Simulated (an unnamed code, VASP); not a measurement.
Two plane-wave programs on Rb4Br

```
Rb Br
1.0
     5.91307    0.00000    0.00000
     0.00000    5.91307    0.00000
     0.00000    0.00000    8.36234
Rb Br
4 1
Direct
  0.50000 0.00000 0.25000
  0.00000 0.50000 0.75000
  0.50000 0.00000 0.75000
  0.00000 0.50000 0.25000
  0.00000 0.00000 0.00000
```

Change from the starting cell: ordered vacancies on the anion sites of antifluorite (P4/mmm, No. 123).

Alike in both runs: task relaxation of cell and atoms; functional PBE; k mesh 6 × 6 × 6; occupations gaussian, width 0.1 eV; no spin polarisation.

|  | VASP | unnamed code |
| --- | --- | --- |
| version | VASP 6.6.1 | unnamed code |
| potentials or method | VASP PAW PBE potentials, release 64 (Rb_sv, Br), cutoff 600 eV | scalar-relativistic, plane waves, PAW |
| valence electrons in the cell | 43 | 43 |

```csv
,VASP,unnamed code,unnamed code less VASP
"gap on the k mesh at the Fermi level, each at its own relaxed structure (eV)",none,none,-
relaxed volume (Å³/atom),70.03,69.96,-0.068
relaxed length of the cell vector where the two differ most in proportion (Å),8.942,8.920,-0.0215
```

A gap of «none» marks a metal or a gap that the smearing closes.

Noted on VASP's run: the volume moved by over 15 %.

Run times:

|  | VASP | unnamed code |
| --- | --- | --- |
| wall time | not given | 107 s |
| run on | 1 core | 1 thread |
| processor | Intel Xeon 8259CL | Arm Neoverse V2 |
| launch command | `mpirun -np 1 vasp_std > vasp.out` | `dft run input.yaml --threads 1 --pin off --max-ram 2048MiB --backend cpu --events-out ev --progress --plain --runs-dir out` |

Each run was timed once on a shared host, so it is rough. The unnamed code's time covers its whole relaxation, of 6 steps. The unnamed code was a development build.
